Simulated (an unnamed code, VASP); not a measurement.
# Ga3Se in VASP and in the unnamed code

The input INCAR:

```
SYSTEM = Ga3Se
  PREC = Accurate
  ENCUT = 600
  EDIFF = 1E-6
  ISMEAR = 0
  SIGMA = 0.1
  LREAL = .False.
  LASPH = .True.
  NELM = 100
  ALGO = Normal
  ISIF = 3
  LWAVE = .False.
  LCHARG = .False.
  GGA = PE
  IBRION = 2
  NSW = 90
  EDIFFG = -0.04
```

The input KPOINTS:

```
Automatic mesh
0
Gamma
  4 4 4
  0 0 0
```

Contents of POSCAR:

```
Ga3Se
1.0
    4.5225688100      0.0000000000      0.0000000000
    0.0000000000      4.5225688100      0.0000000000
    0.0000000000      0.0000000000      4.5225688100
Ga Se
3 1
Direct
    0.5000000000      0.0000000000      0.0000000000
    0.0000000000      0.5000000000      0.0000000000
    0.0000000000      0.0000000000      0.5000000000
    0.5000000000      0.5000000000      0.5000000000
```

Input for the unnamed code:

```yaml
crystal:
  lattice:
    - [4.52256881, 0.0, 0.0]
    - [0.0, 4.52256881, 0.0]
    - [0.0, 0.0, 4.52256881]
  atoms:
    - { symbol: Ga, position: [0.5, 0.0, 0.0] }
    - { symbol: Ga, position: [0.0, 0.5, 0.0] }
    - { symbol: Ga, position: [0.0, 0.0, 0.5] }
    - { symbol: Se, position: [0.5, 0.5, 0.5] }
basis:
  ecutwfc: 420
kpoints:
  mp_grid: { grid: [4, 4, 4] }
hamiltonian:
  xc: pbe
scf:
  occupations: { method: gaussian, width: 0.1 }
  lower_state_search: "off"
output:
  forces: true
  stress: true
  eigenvalues: true
relax:
  adjacent_minimum: "off"
  f_tol: 0.04
  max_steps: 70
  cell: { stress_tol: 0.4 }
```

Alike in both runs: task relaxation of cell and atoms; functional PBE; k mesh 4 × 4 × 4; occupations gaussian, width 0.1 eV; no spin polarisation.

|  | VASP | unnamed code |
| --- | --- | --- |
| version | VASP 6.6.1 | unnamed code |
| potentials or method | VASP PAW PBE potentials, release 64 (Ga_d, Se) | scalar-relativistic, plane waves, PAW |
| plane-wave cutoff (eV) | 600 | 420 |
| valence electrons in the cell | 45 | 55 |

VASP gave:

- gap on the k mesh at the Fermi level, each at its own relaxed structure (eV): none
- relaxed volume (Å³/atom): 21.71
- relaxed length of the cell vector where the two differ most in proportion (Å): 4.428

**Question.** Which values does the unnamed code return?

**Answer.** gap on the k mesh at the Fermi level, each at its own relaxed structure (eV): none; relaxed volume (Å³/atom): 21.86; relaxed length of the cell vector where the two differ most in proportion (Å): 4.439.

A gap of «none» marks a metal or a gap that the smearing closes. VASP's potentials hold 45 valence electrons a cell and the unnamed code's 55, so a difference there can come from the potentials and not from the codes.

Run times:

- unnamed code: 4.2 s of wall time on 1 thread of an Intel Xeon 6975P-C (Granite Rapids), started by `dft run input.yaml --threads 1 --pin off --max-ram 2560MiB --backend cpu --events-out ev --progress --plain --runs-dir out`.

Each run was timed once on a host shared with other jobs, which can slow it. The unnamed code's time covers its whole relaxation, of 3 steps. The unnamed code was a development build. These times show the scale of the cost.
